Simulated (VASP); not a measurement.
# Al14InN16 (a cell with a defect) in VASP: a series of runs, part 3 of 3

VASP 6.6.1. The steps go on from the part before.

## 4. Single point, LDA

Contents of INCAR:

```
  PREC = Accurate
  ENCUT = 520
  EDIFF = 1E-6
  ISMEAR = -1
  SIGMA = 0.01
  LREAL = Auto
  LASPH = T
  NELM = 120
  ALGO = Normal
  ISIF = 2
  LWAVE = F
  LCHARG = T
  LELF = T
  LVHAR = T
  NELECT = 138.0
  NBANDS = 88
  GGA_COMPAT = F
```

Contents of KPOINTS:

```
Automatic mesh
0
Gamma
  1 1 1
  0.25 0.25 0.25
```

Contents of POSCAR:

```
Al14InN16
1.0
    6.2595139100      0.0000000600      0.0000000000
   -3.1297570100      5.4208980300      0.0000000000
    0.0000000000      0.0000000000     10.0348065900
In N Al
1 16 14
Direct
    0.2432296500      0.2569462200      0.3497147500
    0.3660337700      0.1339000400      0.4960478700
    0.1381034500      0.3619906200      0.1767830100
    0.3298140800      0.1702758900      0.9317941500
    0.1687522000      0.3316159100      0.7063361100
    0.3522391900      0.6609446300      0.4237715000
    0.1511471800      0.8467221100      0.1881115900
    0.3311150300      0.6781745900      0.9412169700
    0.1643021400      0.8102248900      0.6928249200
    0.8389532700      0.1477203200      0.4237723900
    0.6529142400      0.3485429800      0.1882683700
    0.8223265300      0.1692775200      0.9412410500
    0.6896864800      0.3356535700      0.6928642600
    0.8430805900      0.6568986600      0.4404906500
    0.6599457900      0.8401503100      0.1831092900
    0.8276326700      0.6721243600      0.9379594300
    0.6713177800      0.8290059400      0.6880299400
    0.3355258000      0.1644349900      0.7084248000
    0.1652426600      0.3351023000      0.9920544500
    0.3250743400      0.6973928600      0.2390437200
    0.1766124100      0.7950900100      0.5023960300
    0.3337371500      0.6556230800      0.7521247500
    0.1658831100      0.8494966500      1.0026977600
    0.8028548800      0.1751723900      0.2390642000
    0.7049113100      0.3234239800      0.5024754100
    0.8447148800      0.1666221200      0.7521077400
    0.6506547900      0.3342407300      1.0027597100
    0.8286150600      0.6713099500      0.2456625300
    0.6741113300      0.8260765300      0.4935746400
    0.8369847200      0.6630664600      0.7507218800
    0.6627857200      0.8375899900      0.9977209300
```

Potentials or basis: VASP PAW LDA potentials, release 64 (In_d, N, Al).

The run is started by

```
cat potpaw_LDA.64/In_d/POTCAR potpaw_LDA.64/N/POTCAR potpaw_LDA.64/Al/POTCAR > POTCAR
mpirun -np 1 vasp_std > vasp.out
```

OUTCAR:

```text
PREC = Accurate
   ENCUT = 520
   EDIFF = 1E-6
   ISMEAR = -1
   LREAL = Auto
   LASPH = T
   NELM = 120
   ISIF = 2
   NELECT = 138.0

 ion  position               nearest neighbor table
   1  0.243  0.257  0.350-   2 1.98   3 2.08   6 2.38  10 2.39  24 2.77  20 2.77  11 2.84   7 2.84
                            25 3.11  21 3.11  28 3.43  28 3.43  29 3.53  29 3.53  19 3.69
   2  0.366  0.134  0.496-  21 1.84  25 1.84   1 1.98  18 2.16
   3  0.138  0.362  0.177-  19 1.88  24 1.93  20 1.93   1 2.08
   4  0.330  0.170  0.932-  23 1.88  27 1.88  19 1.89  18 2.24
   5  0.169  0.332  0.706-  18 1.81  22 1.82  26 1.82
   6  0.352  0.661  0.424-  21 1.86  29 1.88  20 1.89   1 2.38
   7  0.151  0.847  0.188-  20 1.83  28 1.84  23 1.86   1 2.84
   8  0.331  0.678  0.941-  31 1.89  22 1.90  23 1.93  19 1.93
   9  0.164  0.810  0.693-  22 1.86  30 1.87  21 1.92  18 1.93
  10  0.839  0.148  0.424-  25 1.86  29 1.88  24 1.89   1 2.39
  11  0.653  0.349  0.188-  24 1.83  28 1.84  27 1.86   1 2.84
  12  0.822  0.169  0.941-  31 1.89  26 1.90  27 1.93  19 1.93
  13  0.690  0.336  0.693-  26 1.86  30 1.87  25 1.92  18 1.93
  14  0.843  0.657  0.440-  29 1.91  25 1.92  21 1.92  28 1.96
  15  0.660  0.840  0.183-  31 1.86  20 1.91  24 1.91  28 1.93
  16  0.828  0.672  0.938-  30 1.88  31 1.89  27 1.94  23 1.95
  17  0.671  0.829  0.688-  30 1.90  22 1.94  26 1.94  29 1.95
  18  0.336  0.164  0.708-   5 1.81  13 1.93   9 1.93   2 2.16   4 2.24  25 2.88  21 2.88  26 3.11
                            22 3.11  30 3.16  30 3.16  22 3.21  26 3.21
  19  0.165  0.335  0.992-   3 1.88   4 1.89  12 1.93   8 1.93  22 2.97  26 2.97  27 3.04  23 3.04
                            31 3.13  31 3.13  20 3.17  24 3.17  23 3.22  27 3.22   1 3.69
  20  0.325  0.697  0.239-   7 1.83   6 1.89  15 1.91   3 1.93   1 2.77  23 2.91  21 2.96  24 2.99
                            28 3.03  31 3.04  19 3.17  29 3.19  28 3.24  24 3.27
  21  0.177  0.795  0.502-   2 1.84   6 1.86   9 1.92  14 1.92  18 2.88  25 2.95  20 2.96  22 2.98
                            29 3.02  30 3.11   1 3.11  28 3.21  29 3.25  25 3.31
  22  0.334  0.656  0.752-   5 1.82   9 1.86   8 1.90  17 1.94  19 2.97  21 2.98  31 3.04  26 3.06
                            18 3.11  30 3.13  30 3.13  29 3.18  23 3.19  26 3.20  18 3.21
  23  0.166  0.849  0.003-   7 1.86   4 1.88   8 1.93  16 1.95  20 2.91  27 3.03  19 3.04  28 3.05
                            30 3.10  31 3.11  31 3.15  22 3.19  19 3.22  27 3.23
  24  0.803  0.175  0.239-  11 1.83  10 1.89  15 1.91   3 1.93   1 2.77  27 2.91  25 2.97  20 2.99
                            28 3.03  31 3.04  19 3.17  29 3.19  28 3.24  20 3.27
  25  0.705  0.323  0.502-   2 1.84  10 1.86  13 1.92  14 1.92  18 2.88  21 2.95  24 2.97  26 2.98
                            29 3.02  30 3.11   1 3.11  28 3.21  29 3.25  21 3.31
  26  0.845  0.167  0.752-   5 1.82  13 1.86  12 1.90  17 1.94  19 2.97  25 2.98  31 3.04  22 3.06
                            18 3.11  30 3.13  30 3.13  29 3.18  27 3.19  22 3.20  18 3.21
  27  0.651  0.334  0.003-  11 1.86   4 1.88  12 1.93  16 1.94  24 2.91  23 3.03  19 3.04  28 3.05
                            30 3.10  31 3.11  31 3.15  26 3.19  19 3.22  23 3.23
  28  0.829  0.671  0.246-   7 1.84  11 1.84  15 1.93  14 1.96  29 3.00  24 3.03  20 3.03  27 3.05
                            23 3.05  31 3.07  21 3.21  25 3.21  20 3.24  24 3.24   1 3.43   1 3.43
  29  0.674  0.826  0.494-  10 1.88   6 1.88  14 1.91  17 1.95  28 3.00  25 3.02  21 3.02  30 3.13
                            22 3.18  26 3.18  20 3.19  24 3.19  21 3.25  25 3.25   1 3.53   1 3.53
  30  0.837  0.663  0.751-   9 1.87  13 1.87  16 1.88  17 1.90  23 3.10  27 3.10  25 3.11  21 3.11
                            31 3.12  22 3.13  29 3.13  26 3.13  26 3.13  22 3.13  18 3.16  18 3.16
  31  0.663  0.838  0.998-  15 1.86  12 1.89   8 1.89  16 1.89  24 3.04  20 3.04  22 3.04  26 3.04
                            28 3.07  23 3.11  27 3.11  30 3.12  19 3.13  19 3.13  27 3.15  23 3.15

  LATTYP: Found a hexagonal cell.
 ALAT       =     6.2595139100
 C/A-ratio  =     1.6031287308

  Lattice vectors:

 A1 = (   6.2595139100,   0.0000000600,   0.0000000000)
 A2 = (  -3.1297570100,   5.4208980300,   0.0000000000)
 A3 = (   0.0000000000,   0.0000000000,  10.0348065900)

Analysis of symmetry for initial positions (statically):
[... 156 lines left out ...]
   ISTART =      0    job   : 0-new  1-cont  2-samecut
   ICHARG =      2    charge: 1-file 2-atom 10-const
   ISPIN  =      1    spin polarized calculation?
   LNONCOLLINEAR =      F non collinear calculations
   LSORBIT =      F    spin-orbit coupling
   LASPH  =      T    aspherical Exc in radial PAW
   ENCUT  =  520.0 eV  38.22 Ry    6.18 a.u.  11.64 11.64 18.66*2*pi/ulx,y,z
   NELM   =    120;   NELMIN=  2; NELMDL= -5     # of ELM steps
   EDIFF  = 0.1E-05   stopping-criterion for ELM
   LREAL  =      T    real-space projection
   EDIFFG = 0.1E-04   stopping-criterion for IOM
   NSW    =      0    number of steps for IOM
   IBRION =     -1    ionic relax: 0-MD 1-quasi-New 2-CG
   NFREE  =      0    steps in history (QN), initial steepest desc. (CG)
   ISIF   =      2    stress and relaxation
   ISYM   =      2    0-nonsym 1-usesym 2-fastsym
   POTIM  = 0.5000    time-step for ionic-motion
   TEBEG  =    0.0;   TEEND  =   0.0 temperature during run
   PSTRESS=    0.0 pullay stress
   NELECT =     138.0000    total number of electrons
   NUPDOWN=      -1.0000    fix difference up-down
   EMIN   =  10.00;   EMAX   =-10.00  energy-range for DOS
   EFERMI =   0.00;   METHOD = LEGACY
   ISMEAR =    -1;   SIGMA  =   0.01  broadening in eV -4-tet -1-fermi 0-gaus
   EFERMI_NEDOS =   21; number of points for ismear=-14 and -15
   IALGO  =     38    algorithm
   IMIX   =      4    mixing-type and parameters
     AMIX     =   0.40;   BMIX     =  1.00
     AMIX_MAG =   1.60;   BMIX_MAG =  1.00
  volume/ion in A,a.u.               =      10.98        74.12
  Fermi-wavevector in a.u.,A,eV,Ry     =   1.211512  2.289425 19.970092  1.467760
  Thomas-Fermi vector in A             =   2.347025
   LORBIT       =      0    0 simple, 1 ext, 2 COOP (PROOUT), +10 PAW based schemes
   GGA     = CA    functional components
   LHFCALC =     F    Hartree Fock is set to
   AEXX    =    0.0000 exact exchange contribution
   IVDW    =     0    specifies the selected vdW correction
   LEPSILON=     F    determine dielectric tensor
   LRPA    =     F    only Hartree local field effects (RPA)
 non-spin polarized calculation
  energy-cutoff  :      520.00
  volume of cell :      340.50
 maximum number of plane-waves:      9148
 NGX is ok and might be reduce to    48
   NGX = 23   NGY = 23   NGZ = 37

 number of electron     138.0000003 magnetization

 Free energy of the ion-electron system (eV)
  ---------------------------------------------------
  ext. energy  EPLUGINS =         0.00000000
  ---------------------------------------------------
  free energy    TOTEN  =      -227.11504648 eV

  energy without entropy =     -227.11504648  energy(sigma->0) =     -227.11504648

 E-fermi :   6.6292     XC(G=0): -11.2394

 val. band max:        6.3557798257   @ k =   0.5000  -0.2500   0.2500
 cond. band min:      10.1218944628   @ k =  -0.2500  -0.2500   0.2500
 fundamental gap:      3.7661146371
 Fermi energy:         6.6292138118

 k-point     1 :       0.2500    0.2500    0.2500
  band No.  band energies     occupation
      1      -9.1557      2.00000
      2      -8.8885      2.00000
      3      -8.5054      2.00000
      4      -8.4209      2.00000
      5      -8.0778      2.00000
      6      -7.9513      2.00000
[... 493 lines left out ...]
     80      12.2944      0.00000
     81      12.6222      0.00000
 [bands above 81 left out]

------------------------ aborting loop because EDIFF is reached ----------------------------------------

  FORCE on cell =-STRESS in cart. coord.  units (eV):
  Direction    XX          YY          ZZ          XY          YZ          ZX
  --------------------------------------------------------------------------------------
  -------------------------------------------------------------------------------------
  Total       18.8165144     19.9240100     24.4418858      0.9541089     -5.1461053      8.9070987
  in kB       88.5378360     93.7489644    115.0070433      4.4893936    -24.2141034     41.9108038
  external PRESSURE =      99.0979479 kB  Pullay stress =       0.0000000 kB

 VOLUME and BASIS-vectors are now :
 -----------------------------------------------------------------------------
  energy-cutoff  :      520.00
  volume of cell :      340.50
      direct lattice vectors                 reciprocal lattice vectors
     6.259513910  0.000000060  0.000000000     0.159756813  0.092235641  0.000000000
    -3.129757010  5.420898030  0.000000000    -0.000000002  0.184471279  0.000000000
     0.000000000  0.000000000 10.034806590     0.000000000  0.000000000  0.099653141

 POSITION                                       TOTAL-FORCE (eV/Angst)
 -----------------------------------------------------------------------------------
      0.71832      1.39288      3.50932        -0.072062      0.038336      0.055970
      1.87212      0.72586      4.97774         0.164434     -0.089890     -0.247499
     -0.26848      1.96231      1.77398        -0.220219      0.131306      0.354643
      1.53155      0.92305      9.35037         0.208211     -0.116839      0.144979
      0.01843      1.79766      7.08795        -0.240825      0.134122      0.233784
      0.13625      3.58291      4.25247         0.083524      0.023338      0.007223
[... 23 lines left out ...]
      3.16388      3.59442      7.53335         0.143335     -0.086976      0.020215
      1.52726      4.54049     10.01194        -0.119257      0.064950      0.032858
 -----------------------------------------------------------------------------------
    total drift:                                0.001524     -0.004563      0.008158

  FREE ENERGIE OF THE ION-ELECTRON SYSTEM (eV)
  ---------------------------------------------------
  free  energy   TOTEN  =      -227.1150464761 eV

  energy  without entropy=     -227.1150464761  energy(sigma->0) =     -227.11504648
```

Run time: 5.4 min. Hardware: 1 thread of Intel Xeon 8481C, shared host; peak memory 0.41 GiB.

Results:

| Item | Value |
| --- | --- |
| Free energy | -227.1150 eV |
| Largest force | 0.438 eV/Å |

Forces in eV/Å, atoms in the order of the input:
```
In  -0.072  0.038  0.056
N    0.164 -0.090 -0.247
N   -0.220  0.131  0.355
N    0.208 -0.117  0.145
N   -0.241  0.134  0.234
N    0.084  0.023  0.007
N   -0.114 -0.127 -0.091
N    0.199 -0.114 -0.042
N   -0.160  0.135 -0.089
N    0.026 -0.069  0.009
N    0.056  0.180 -0.105
N    0.184 -0.122 -0.046
N   -0.190  0.080 -0.092
N    0.105 -0.059 -0.269
N   -0.114  0.070  0.004
N    0.151 -0.068  0.048
N   -0.159  0.090 -0.087
Al   0.129 -0.073 -0.048
Al  -0.105  0.062  0.012
Al   0.106 -0.165  0.046
Al  -0.033  0.151  0.047
Al   0.081 -0.134 -0.016
Al  -0.115  0.078 -0.012
Al   0.193 -0.025  0.047
Al  -0.150 -0.052  0.037
Al   0.158 -0.006 -0.012
Al  -0.130  0.048 -0.010
Al   0.079 -0.050  0.061
Al  -0.144  0.073  0.007
Al   0.143 -0.087  0.020
Al  -0.119  0.065  0.033
```

Levels at points of the mesh, in eV from the Fermi level:
```tsv
k point	band 67	band 68	band 69	band 70	band 71	band 72
(0.25, 0.25, 0.25)	-0.97	-0.77	-0.28	3.49	4.15	4.54
```

Caveat: the k points lie up to 0.58 Å⁻¹ apart; the cell carries a net charge on a neutralising background, which shifts energy and pressure; the cell is charged against a uniform background, so pressure and absolute levels hang on convention; spin-orbit coupling is left out, which moves the levels of the heavy elements.
